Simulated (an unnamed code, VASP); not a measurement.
**Two plane-wave programs on ZnGa2O2**

File INCAR:

```
SYSTEM = ZnGa2O2
  PREC = Accurate
  ENCUT = 600
  EDIFF = 1E-6
  ISMEAR = 0
  SIGMA = 0.1
  LREAL = .False.
  LASPH = .True.
  NELM = 100
  ALGO = Normal
  ISIF = 3
  LWAVE = .False.
  LCHARG = .False.
  GGA = PE
  IBRION = 2
  NSW = 90
  EDIFFG = -0.04
```

File KPOINTS:

```
Automatic mesh
0
Gamma
  6 6 6
  0 0 0
```

File POSCAR:

```
ZnGa2O2
1.0
    4.8021171900      0.0000000000      0.0000000000
   -2.4010585900      4.1587554800      0.0000000000
    0.0000000000      0.0000000000      3.6302562700
Zn Ga O
1 2 2
Direct
    0.0000000000      0.0000000000      0.0000000000
    0.3333333300      0.6666666700      0.0000000000
    0.6666666700      0.3333333300      0.0000000000
    0.3333333300      0.6666666700      0.5000000000
    0.6666666700      0.3333333300      0.5000000000
```

Input for the unnamed code:

```yaml
crystal:
  lattice:
    - [4.80211719, 0.0, 0.0]
    - [-2.40105859, 4.15875548, 0.0]
    - [0.0, 0.0, 3.63025627]
  atoms:
    - { symbol: Zn, position: [0.0, 0.0, 0.0] }
    - { symbol: Ga, position: [0.33333333, 0.66666667, 0.0] }
    - { symbol: Ga, position: [0.66666667, 0.33333333, 0.0] }
    - { symbol: O, position: [0.33333333, 0.66666667, 0.5] }
    - { symbol: O, position: [0.66666667, 0.33333333, 0.5] }
basis:
  ecutwfc: 420
kpoints:
  mp_grid: { grid: [6, 6, 6] }
hamiltonian:
  xc: pbe
scf:
  occupations: { method: gaussian, width: 0.1 }
  lower_state_search: "off"
output:
  forces: true
  stress: true
  eigenvalues: true
relax:
  adjacent_minimum: "off"
  f_tol: 0.04
  max_steps: 70
  cell: { stress_tol: 0.4 }
```

Alike in both runs: task relaxation of cell and atoms; functional PBE; k mesh 6 × 6 × 6; occupations gaussian, width 0.1 eV; no spin polarisation.

|  | VASP | unnamed code |
| --- | --- | --- |
| version | VASP 6.6.1 | unnamed code |
| potentials or method | VASP PAW PBE potentials, release 64 (Zn, Ga_d, O), cutoff 600 eV | scalar-relativistic, plane waves, PAW |
| valence electrons in the cell | 50 | 50 |

VASP gave:

| Item | Value |
| --- | --- |
| gap on the k mesh at the Fermi level, each at its own relaxed structure (eV) | none |
| relaxed volume (Å³/atom) | 17.59 |
| relaxed length of the cell vector where the two differ most in proportion (Å) | 5.290 |

What did the unnamed code give for the same quantities?

gap on the k mesh at the Fermi level, each at its own relaxed structure (eV): none; relaxed volume (Å³/atom): 17.55; relaxed length of the cell vector where the two differ most in proportion (Å): 5.285.

A gap of «none» marks a metal or a gap that the smearing closes.

Noted on VASP's run: the volume moved by over 15 %.

Cost of the runs:

- unnamed code: 45 s of wall time on 1 thread of an Intel Xeon at 2.7 GHz, started by `dft run input.yaml --threads 1 --pin off --max-ram 2560MiB --backend cpu --events-out ev --progress --plain --runs-dir out`.

Each time is that of a single run on a shared host, so it is rough. The unnamed code's time covers its whole relaxation, of 9 steps. The unnamed code was a development build. These times show the scale of the cost.
